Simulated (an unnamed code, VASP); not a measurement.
# TiO2: VASP beside the unnamed code

```
CELL_PARAMETERS angstrom
5.37257 0.00000 0.00000
0.00000 5.37256 0.00000
-2.63584 0.00000 4.84957
ATOMIC_POSITIONS crystal
Ti 0.50000 0.37342 0.25000
Ti 0.50000 0.62658 0.75000
Ti 0.00000 0.87342 0.25000
Ti 0.00000 0.12658 0.75000
O 0.20728 0.87712 0.66291
O 0.79272 0.12288 0.33709
O 0.79272 0.87712 0.83709
O 0.20728 0.12288 0.16291
O 0.70728 0.37712 0.66291
O 0.29272 0.62288 0.33709
O 0.29272 0.37712 0.83709
O 0.70728 0.62288 0.16291
```

Alike in both runs: task single point; functional PBE; k mesh 6 × 6 × 6; occupations gaussian, width 0.02 eV; no spin polarisation.

|  | VASP | unnamed code |
| --- | --- | --- |
| version | VASP 6.6.1 | unnamed code |
| potentials or method | VASP PAW PBE potentials, release 64 (Ti_sv, O) | scalar-relativistic, plane waves |
| plane-wave cutoff (eV) | 600 | 930 |
| valence electrons in the cell | 96 | 96 |

|  | VASP | unnamed code | unnamed code less VASP |
| --- | --- | --- | --- |
| gap on the k mesh at the Fermi level (eV) | 2.11 | 2.12 | +0.016 |
| pressure (GPa) | 0.5 | 0.0 | -0.43 |
| traceless stress, the component that is largest in VASP (GPa) | -0.51 | -0.52 | -0.005 |
| rms of the force components (eV/Å) | 0.009 | 0.003 | -0.0053 |

Atom by atom the forces differ by 0.007 eV/Å (rms over components).

How long it took:

|  | VASP | unnamed code |
| --- | --- | --- |
| wall time | not given | 213 s |
| run on | 1 core | 1 thread |
| processor | Intel Xeon 8259CL | Intel Xeon at 2.7 GHz |
| launch command | `mpirun -np 1 vasp_std > vasp.out` | `dft run input.yaml --threads 1 --pin off --max-ram 2560MiB --backend cpu --events-out ev --progress --plain --runs-dir out` |

Each time is that of a single run on a host shared with other jobs, which can slow it. A time includes anything else that the run computed. The unnamed code was a development build. These times show the scale of the cost.
